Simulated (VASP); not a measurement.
Here is a VASP 6.6.1 calculation.

File POSCAR:

```
SiSeS
1.0
    3.3923942725      0.0000000000      0.0000000000
   -1.6961971362      2.9378996196      0.0000000000
    0.0000000000      0.0000000000     29.1716634352
Si S Se
1 1 1
Direct
    0.0000000000      0.0000000000      0.3102007706
    0.3333333333      0.6666666667      0.3544683640
    0.6666666667      0.3333333333      0.2608865871
```

Contents of INCAR.step1:

```
SYSTEM = SiSeS
PREC = Accurate ; ENCUT = 520
ISMEAR = 0 ; SIGMA = 0.01
LREAL = .FALSE. ; LASPH = .TRUE.
NELM = 80 ; LDIPOL = .TRUE.
IDIPOL = 3 ; DIPOL = 0.5 0.5 0.309
NBANDS = 15 ; GGA = PE
ALGO = Normal ; EDIFF = 1E-4
LWAVE = .TRUE. ; LCHARG = .FALSE.
```

The input INCAR.step2:

```
SYSTEM = SiSeS
PREC = Accurate ; ENCUT = 520
EDIFF = 1E-6 ; ISMEAR = 0
SIGMA = 0.01 ; LREAL = .FALSE.
LASPH = .TRUE. ; NELM = 80
ALGO = Normal ; ISIF = 2
LWAVE = .FALSE. ; LCHARG = .FALSE.
LDIPOL = .TRUE. ; IDIPOL = 3
DIPOL = 0.5 0.5 0.309 ; METAGGA = R2SCAN
LMIXTAU = .TRUE. ; NBANDS = 15
ISTART = 1
```

KPOINTS

```
regular mesh
0
G
  12 12 1
  0 0 0
```

Potentials or basis: VASP PAW PBE potentials, release 64 (Si, S, Se).

Run with:

```sh
$ cat potpaw_PBE.64/Si/POTCAR potpaw_PBE.64/S/POTCAR potpaw_PBE.64/Se/POTCAR > POTCAR
$ cp INCAR.step1 INCAR
$ mpirun -np 1 vasp_std > vasp.out
$ cp INCAR.step2 INCAR
$ mpirun -np 1 vasp_std > vasp.out
```

(1) Estimate the band gap on the k mesh.

(2) What does it give for the largest force?

## Answers

(1) 1.06 eV (least direct gap 1.81 eV).

(2) 0.025 eV/Å.

Caveat: the PAW data sets were made with another functional, which shifts forces and pressure a little.

Time and hardware: the r2SCAN single point behind this (3 atoms in its input) took 12 min (wall time) on one MPI rank of AMD EPYC 7R13. The host was shared with other jobs, which can slow a run.
